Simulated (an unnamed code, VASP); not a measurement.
BP in VASP and in the unnamed code

```
B P
1.0
     0.00000    2.24538    2.24538
     2.24538    0.00000    2.24538
     2.24538    2.24538    0.00000
B P
1 1
Direct
  0.00223 0.00223 0.00223
  0.75000 0.75000 0.75000
```

Change from the starting cell: atom 1 moved by [0.01, 0.01, 0.01] A, PAW files.

Alike in both runs: task single point; functional LDA; k mesh 8 × 8 × 8; no spin polarisation.

|  | VASP | unnamed code |
| --- | --- | --- |
| version | VASP 6.6.1 | unnamed code |
| potentials or method | VASP PAW LDA potentials, release 64 (B, P) | PAW with the unnamed code's default frozen-core files, scalar-relativistic |
| plane-wave cutoff (eV) | 500 | 420 |
| occupations | gaussian, width 0.01 eV | fixed |
| valence electrons in the cell | 8 | 8 |

The unnamed code gave:

* gap on the k mesh at the Fermi level (eV): 1.03
* pressure (GPa): 0.0
* traceless stress, the component that is largest in VASP (GPa): -0.55
* rms of the force components (eV/Å): 0.193

Question: Estimate VASP's values.

Answer: gap on the k mesh at the Fermi level (eV): 1.03; pressure (GPa): -0.1; traceless stress, the component that is largest in VASP (GPa): -0.55; rms of the force components (eV/Å): 0.192.

LDA's correlation is that of Perdew and Zunger in VASP and of Perdew and Wang (1992) in the unnamed code. Atom by atom the forces differ by 0.001 eV/Å (rms over components).

Cost of the runs:

- unnamed code: 2.4 s of wall time on 1 thread of an Arm Neoverse V1, started by `dft run input.yaml --threads 1 --pin off --max-ram 3072MiB --backend cpu --events-out ev --progress --plain --runs-dir out`.

Each run was timed once on a host shared with other jobs, which can slow it. A run may also have computed things that aren't shown. The unnamed code was a development build. These times show the scale of the cost.
